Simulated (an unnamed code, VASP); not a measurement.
## TePb3Se2 in VASP and in the unnamed code

```
CELL_PARAMETERS angstrom
-2.24731 2.24731 9.51538
2.24731 -2.24731 9.51538
2.24731 2.24731 -9.51538
ATOMIC_POSITIONS crystal
Te 0.50000 0.50000 0.00000
Pb 0.00000 0.00000 0.00000
Pb 0.67202 0.67202 0.00000
Pb 0.32798 0.32798 0.00000
Se 0.16599 0.16599 0.00000
Se 0.83401 0.83401 0.00000
```

Alike in both runs: functional PBE; k mesh 6 × 6 × 6; occupations gaussian, width 0.1 eV; no spin polarisation.

The unnamed code relaxed the structure, and its values are those at the end. VASP's run is a single point on that final structure, the one shown.

|  | VASP | unnamed code |
| --- | --- | --- |
| version | VASP 6.6.1 | unnamed code |
| potentials or method | VASP PAW PBE potentials, release 64 (Te, Pb_d, Se) | scalar-relativistic, plane waves, PAW |
| plane-wave cutoff (eV) | 520 | 420 |
| valence electrons in the cell | 60 | 90 |

```tsv
	VASP	unnamed code	unnamed code less VASP
gap on the k mesh at the Fermi level (eV)	0.42	0.42	-0.004
least direct gap on the mesh (eV)	0.42	0.42	-0.004
pressure (GPa)	-0.2	-0.2	+0.03
rms of the force components (eV/Å)	0.010	0.010	+0.0002
```

VASP's potentials hold 60 valence electrons a cell and the unnamed code's 90, so a difference there can come from the potentials and not from the codes.

Neither program's run includes spin-orbit coupling.

Time and hardware:

|  | VASP | unnamed code |
| --- | --- | --- |
| wall time | not given | 167 s |
| run on | 1 core | 1 thread |
| processor | Intel Xeon Platinum 8559C (Emerald Rapids) | Intel Xeon at 2.5 GHz (Skylake/Cascade Lake) |
| launch command | `mpirun -np 1 vasp_std > vasp.out` | `dft run input.yaml --threads 1 --pin off --max-ram 2560MiB --backend cpu --events-out ev --progress --plain --runs-dir out` |

Each time is that of a single run on a host shared with other jobs, which can slow it. The unnamed code's time covers its whole relaxation, of 4 steps. The unnamed code was a development build.
